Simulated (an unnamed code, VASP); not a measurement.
**Mg: VASP beside the unnamed code**

```
CELL_PARAMETERS angstrom
3.13257 0.00000 0.00000
-1.56628 2.71288 0.00000
0.00000 0.00000 5.01973
ATOMIC_POSITIONS crystal
Mg 0.33333 0.66667 0.25000
Mg 0.66667 0.33333 0.75000
```

Alike in both runs: functional PBEsol; dispersion D3(BJ); k mesh 15 × 15 × 8; occupations gaussian, width 0.1 eV; no spin polarisation.

The unnamed code relaxed the structure, and its values are those at the end. VASP's run is a single point on that final structure, the one shown.

```csv
,VASP,unnamed code
version,VASP 6.6.1,unnamed code
potentials or method,"VASP PAW PBE potentials, release 64 (Mg)","scalar-relativistic, plane waves, PAW"
plane-wave cutoff (eV),600,420
valence electrons in the cell,4,20
```

```csv
,VASP,unnamed code,unnamed code less VASP
gap on the k mesh at the Fermi level (eV),none,none,-
pressure (GPa),0.0,0.0,+0.03
```

VASP's potentials were made for PBE, not for PBEsol. A gap of «none» marks a metal or a gap that the smearing closes. VASP's potentials hold 4 valence electrons a cell and the unnamed code's 20, so a difference there can come from the potentials and not from the codes.

Cost of the runs:

|  | VASP | unnamed code |
| --- | --- | --- |
| wall time | not given | 6.7 s |
| run on | 1 core | 2 threads |
| processor | Intel Xeon 8481C | Intel Xeon Platinum 8488C (Sapphire Rapids) |
| launch command | `mpirun -np 1 vasp_std > vasp.out` | `dft run input.yaml --threads 2 --pin off --max-ram 5120MiB --backend cpu --events-out ev --progress --plain --runs-dir out` |

Each time is that of a single run on a host shared with other jobs, which can slow it. The unnamed code's time covers its whole relaxation, of 5 steps. The unnamed code was a development build. These times show the scale of the cost.
